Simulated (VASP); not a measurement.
# MgI2 in VASP: single point with PBE

Aim: the single point of MgI2 with PBE.

All numbers are computed with VASP 6.6.1; they aren't measurements. Logs are shortened: lines on timing, memory, paths and dates and some standing lists are left out, and cuts for length are marked.

## (1) The cell of the first run

The cell holds a slab with vacuum, 3 atoms: a = 4.086 Å, b = 4.086 Å, c = 30.908 Å, α = 90.00°, β = 90.00°, γ = 120.00°.

## (2) Single point, PBE, non-collinear spin, zero start, spin-orbit coupling

INCAR

```
SYSTEM = MgI2
ALGO = Normal
DIPOL = 0.5 0.5 0.291
EDIFF = 1E-6
ENCUT = 520
GGA = PE
GGA_COMPAT = .False.
IDIPOL = 3
ISIF = 2
ISMEAR = 0
LASPH = .True.
LCHARG = .False.
LDIPOL = .True.
LNONCOLLINEAR = .True.
LORBIT = 11
LORBMOM = .True.
LREAL = .False.
LSORBIT = .True.
LWAVE = .False.
MAGMOM = 0 0 0 0 0 0 0 0 0
NBANDS = 29
NELM = 150
PREC = Accurate
SIGMA = 0.01
```

KPOINTS

```
k-points
0
Gamma
  12 12 1
  0 0 0
```

POSCAR

```
MgI2
1.0
    4.0860463750      0.0000000000      0.0000000000
   -2.0430231875      3.5386199618      0.0000000000
    0.0000000000      0.0000000000     30.9076676032
Mg I
1 2
Direct
    0.3333333333      0.6666666667      0.2911898793
    0.6666666667      0.3333333333      0.3507496087
    0.6666666667      0.3333333333      0.2316301499
```

Potentials or basis: VASP PAW PBE potentials, release 64 (Mg, I).

Started as:

```
$ cat potpaw_PBE.64/Mg/POTCAR potpaw_PBE.64/I/POTCAR > POTCAR
$ mpirun -np 1 vasp_ncl > vasp.out
```

OUTCAR:

```text
SYSTEM = MgI2
   EDIFF = 1E-6
   ENCUT = 520
   GGA = PE
   ISIF = 2
   ISMEAR = 0
   LASPH = .True.
   LNONCOLLINEAR = .True.
   LORBIT = 11
   LREAL = .False.
   LSORBIT = .True.
   NELM = 150
   PREC = Accurate

 ion  position               nearest neighbor table
   1  0.333  0.667  0.291-   2 2.99   3 2.99   2 2.99   3 2.99   2 2.99   3 2.99
   2  0.667  0.333  0.351-   1 2.99   1 2.99   1 2.99
   3  0.667  0.333  0.232-   1 2.99   1 2.99   1 2.99

  LATTYP: Found a hexagonal cell.
 ALAT       =     4.0860463750
 C/A-ratio  =     7.5641989265

  Lattice vectors:

 A1 = (   4.0860463750,   0.0000000000,   0.0000000000)
 A2 = (  -2.0430231875,   3.5386199618,   0.0000000000)
 A3 = (   0.0000000000,   0.0000000000,  30.9076676032)

Analysis of symmetry for initial positions (statically):
=====================================================================
 Subroutine PRICEL returns:
 Original cell was already a primitive cell.

 Routine SETGRP: Setting up the symmetry group for a
 hexagonal supercell.

 Subroutine GETGRP returns: Found 12 space group operations
 (whereof  6 operations were pure point group operations)
 out of a pool of 24 trial point group operations.

The static configuration has the point symmetry C_3v.
 The point group associated with its full space group is D_3h.

Analysis of symmetry for dynamics (positions and initial velocities):
=====================================================================
 Subroutine PRICEL returns:
 Original cell was already a primitive cell.

 Routine SETGRP: Setting up the symmetry group for a
 hexagonal supercell.

 Subroutine GETGRP returns: Found 12 space group operations
 (whereof  6 operations were pure point group operations)
 out of a pool of 24 trial point group operations.

The dynamic configuration has the point symmetry C_3v.
 The point group associated with its full space group is D_3h.

Analysis of structural, dynamic, and magnetic symmetry:
=====================================================================
 Subroutine PRICEL returns:
 Original cell was already a primitive cell.

 Routine SETGRP: Setting up the symmetry group for a
 hexagonal supercell.

 Subroutine GETGRP returns: Found 12 space group operations
 (whereof  6 operations were pure point group operations)
[... 938 lines left out ...]
     -0.00000      2.35908      9.00000         0.000000      0.000000      0.000000
      2.04302      1.17954     10.84085         0.000000     -0.000000      0.071138
      2.04302      1.17954      7.15915        -0.000000     -0.000000     -0.071138
 -----------------------------------------------------------------------------------
    total drift:                                0.000000     -0.000000      0.000034

  FREE ENERGIE OF THE ION-ELECTRON SYSTEM (eV)
  ---------------------------------------------------
  free  energy   TOTEN  =        -7.5174909223 eV

  energy  without entropy=       -7.5174909223  energy(sigma->0) =       -7.51749092

 vacuum level on the upper side and lower side of the slab         2.007         2.007

 orbital moment (x)

 # of ion     p       d       tot
 ----------------------------------------
  1        -0.000  -0.000  -0.000
  2         0.000  -0.000   0.000
  3        -0.000   0.000  -0.000
 ----------------------------------------
           -0.000  -0.000  -0.000

 orbital moment (y)

 # of ion     p       d       tot
 ----------------------------------------
  1         0.000   0.000   0.000
  2         0.000  -0.000   0.000
  3        -0.000   0.000  -0.000
 ----------------------------------------
           -0.000  -0.000  -0.000

 orbital moment (z)

 # of ion     p       d       tot
 ----------------------------------------
  1        -0.000  -0.000  -0.000
  2         0.000   0.000   0.000
  3         0.000   0.000   0.000
 ----------------------------------------
           -0.000  -0.000  -0.000

 Spin-Orbit-Coupling matrix elements

 Ion:    1  E_soc:     -0.0001252
 l=   1
     0.0000000    -0.0000137    -0.0000346
    -0.0000137     0.0000000    -0.0000137
    -0.0000346    -0.0000137     0.0000000
 l=   2
     0.0000000    -0.0000001     0.0000000    -0.0000001    -0.0000001
    -0.0000001     0.0000000    -0.0000001    -0.0000001    -0.0000001
     0.0000000    -0.0000001     0.0000000    -0.0000001     0.0000000
    -0.0000001    -0.0000001    -0.0000001     0.0000000    -0.0000001
    -0.0000001    -0.0000001     0.0000000    -0.0000001     0.0000000
 l=   3
     0.0000000     0.0000000     0.0000000     0.0000000     0.0000000     0.0000000     0.0000000
     0.0000000     0.0000000     0.0000000     0.0000000     0.0000000     0.0000000     0.0000000
     0.0000000     0.0000000     0.0000000     0.0000000     0.0000000     0.0000000     0.0000000
     0.0000000     0.0000000     0.0000000     0.0000000     0.0000000     0.0000000     0.0000000
[... 29 lines left out ...]
 l=   2
     0.0000000    -0.0000075     0.0000000    -0.0000075    -0.0000286
    -0.0000075     0.0000000    -0.0000331     0.0000203    -0.0000075
     0.0000000    -0.0000331     0.0000000    -0.0000331     0.0000000
    -0.0000075     0.0000203    -0.0000331     0.0000000    -0.0000075
    -0.0000286    -0.0000075     0.0000000    -0.0000075     0.0000000
 l=   3
     0.0000000     0.0000000     0.0000000     0.0000000     0.0000000     0.0000000     0.0000000
     0.0000000     0.0000000     0.0000000     0.0000000     0.0000000     0.0000000     0.0000000
     0.0000000     0.0000000     0.0000000     0.0000000     0.0000000     0.0000000     0.0000000
     0.0000000     0.0000000     0.0000000     0.0000000     0.0000000     0.0000000     0.0000000
     0.0000000     0.0000000     0.0000000     0.0000000     0.0000000     0.0000000     0.0000000
     0.0000000     0.0000000     0.0000000     0.0000000     0.0000000     0.0000000     0.0000000
     0.0000000     0.0000000     0.0000000     0.0000000     0.0000000     0.0000000     0.0000000

 total charge

# of ion       s       p       d       tot
------------------------------------------
    1        0.137   0.099   0.024   0.260
    2        1.510   2.805   0.013   4.328
    3        1.510   2.805   0.013   4.328
--------------------------------------------------
tot          3.157   5.709   0.050   8.916

 magnetization (x)

# of ion       s       p       d       tot
------------------------------------------
    1       -0.000   0.000   0.000  -0.000
    2        0.000  -0.000   0.000  -0.000
    3        0.000   0.000   0.000   0.000
--------------------------------------------------
tot          0.000  -0.000   0.000  -0.000

 magnetization (y)

# of ion       s       p       d       tot
------------------------------------------
    1        0.000   0.000   0.000   0.000
    2        0.000   0.000   0.000   0.000
    3        0.000   0.000   0.000   0.000
--------------------------------------------------
tot          0.000   0.000   0.000   0.000

 magnetization (z)

# of ion       s       p       d       tot
------------------------------------------
    1        0.000   0.000   0.000   0.000
    2       -0.000   0.000   0.000   0.000
    3        0.000  -0.000   0.000  -0.000
--------------------------------------------------
tot          0.000   0.000   0.000   0.000
```

OSZICAR:

```text
N       E                     dE             d eps       ncg     rms          rms(c)
DAV:   1     0.117796474090E+03    0.11780E+03   -0.39819E+03  1814   0.706E+02
DAV:   2     0.127329815204E+02   -0.10506E+03   -0.97227E+02  2995   0.121E+02
DAV:   3    -0.691010227506E+01   -0.19643E+02   -0.19485E+02  2254   0.589E+01
DAV:   4    -0.775255665040E+01   -0.84245E+00   -0.84148E+00  2425   0.157E+01
[... 13 lines left out ...]
DAV:  18    -0.751746503294E+01   -0.69809E-05   -0.60347E-08  1722   0.993E-04    0.804E-04
DAV:  19    -0.751748657970E+01   -0.21547E-04   -0.76293E-07  1908   0.255E-03    0.224E-03
DAV:  20    -0.751748876824E+01   -0.21885E-05   -0.18095E-08  1916   0.553E-04    0.125E-03
DAV:  21    -0.751749016233E+01   -0.13941E-05   -0.11018E-08  1662   0.456E-04    0.354E-04
DAV:  22    -0.751749092228E+01   -0.75995E-06   -0.32731E-09  1743   0.330E-04
   1 F= -.75174909E+01 E0= -.75174909E+01  d E =-.291331E-14  mag=     0.0000     0.0000     0.0000
```

Wall time 45 min (1 thread of Intel Xeon 8259CL, shared host); peak memory 1.6 GiB.

Results:

```yaml
Free_energy: -7.5175 eV
Largest_force: 0.071 eV/Å
Net_moment: 0.00 μB per cell
Valence_electrons_inside_the_program's_atomic_spheres: Mg 0.26; I 4.33
```

Forces on the atoms (eV/Å):
```
Mg   0.000  0.000  0.000
I    0.000  0.000  0.071
I    0.000  0.000 -0.071
```

Moments on the atoms (μB; x, y, z):
```
Mg  0.00 0.00 0.00
I   0.00 0.00 0.00
I   0.00 0.00 0.00
```
